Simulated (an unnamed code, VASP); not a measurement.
## One calculation of ZnS, two programs

```
CELL_PARAMETERS angstrom
0.00000 2.76899 2.76899
2.76899 0.00000 2.76899
2.76899 2.76899 0.00000
ATOMIC_POSITIONS crystal
Zn 0.25000 0.25000 0.25000
S 0.00000 0.00000 0.00000
```

Change from the starting cell: hydrostatic strain +2.8%.

Alike in both runs: task single point; functional HSE06; k mesh 6 × 6 × 6; no spin polarisation.

```csv
,VASP,unnamed code
version,VASP 6.6.1,unnamed code
potentials or method,"VASP PAW PBE potentials, release 64 (Zn, S)","plane waves, PAW"
plane-wave cutoff (eV),520,420
occupations,"gaussian, width 0.01 eV",fixed
valence electrons in the cell,18,18
```

```csv
,VASP,unnamed code,unnamed code less VASP
gap on the k mesh at the Fermi level (eV),2.98,2.99,+0.014
pressure (GPa),-4.0,-4.0,-0.01
```

The unnamed code's warnings: stress exchange threshold loose, stress scf threshold loose.

How long it took:

|  | VASP | unnamed code |
| --- | --- | --- |
| wall time | not given | 27 s |
| run on | 1 core | 4 threads |
| processor | Intel Xeon Platinum 8259CL (Skylake/Cascade Lake) | Arm Neoverse V1 |
| launch command | `mpirun -np 1 vasp_std > vasp.out` | `dft run input.yaml --threads 4 --pin off --max-ram 5529MiB --backend cpu --events-out ev --progress --plain --runs-dir out` |

Each time is that of a single run on a shared host, so it is rough. A time includes anything else that the run computed. The unnamed code was a development build. These times show the scale of the cost.
